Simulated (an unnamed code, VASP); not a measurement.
# One calculation of BaPtPbSe3, two programs

```xyz
6
Lattice="4.6333 0.0000 0.0000 0.0000 4.6333 0.0000 0.0000 0.0000 9.7607" Properties=species:S:1:pos:R:3 pbc="T T T"
Ba    2.3166    2.3166    0.4092
Pt    0.0000    0.0000    6.7877
Pb    0.0000    0.0000    4.0241
Se    0.0000    0.0000    1.2710
Se    2.3166    0.0000    7.7003
Se    0.0000    2.3166    7.7003
```

Alike in both runs: functional PBE; k mesh 3 × 3 × 2; occupations gaussian, width 0.15 eV; no spin polarisation.

The unnamed code relaxed the structure, and its values are those at the end. VASP's run is a single point on that final structure, the one shown.

|  | VASP | unnamed code |
| --- | --- | --- |
| version | VASP 6.6.1 | unnamed code |
| potentials or method | VASP PAW PBE potentials, release 64 (Ba_sv, Pt, Pb_d, Se) | scalar-relativistic, plane waves, PAW |
| plane-wave cutoff (eV) | 500 | 420 |
| valence electrons in the cell | 52 | 90 |

```csv
,VASP,unnamed code,unnamed code less VASP
gap on the k mesh at the Fermi level (eV),none,none,-
pressure (GPa),0.2,0.0,-0.18
rms of the force components (eV/Å),0.016,0.003,-0.0130
```

A gap of «none» marks a metal or a gap that the smearing closes. VASP's potentials hold 52 valence electrons a cell and the unnamed code's 90, so a difference there can come from the potentials and not from the codes.

The k mesh is coarse, so the values compare programs but aren't converged. Spin-orbit coupling is off throughout.

How long it took:

|  | unnamed code | VASP |
| --- | --- | --- |
| wall time | 49 s | not given |
| run on | 1 thread | 1 core |
| processor | AMD EPYC 7R43 (Zen 3) | Intel Xeon 8259CL |
| launch command | `dft run input.yaml --threads 1 --pin off --max-ram 2560MiB --backend cpu --events-out ev --progress --plain --runs-dir out` | `mpirun -np 1 vasp_std > vasp.out` |

Each run was timed once on a shared host, so it is rough. The unnamed code's time covers its whole relaxation, of 6 steps. The unnamed code was a development build.
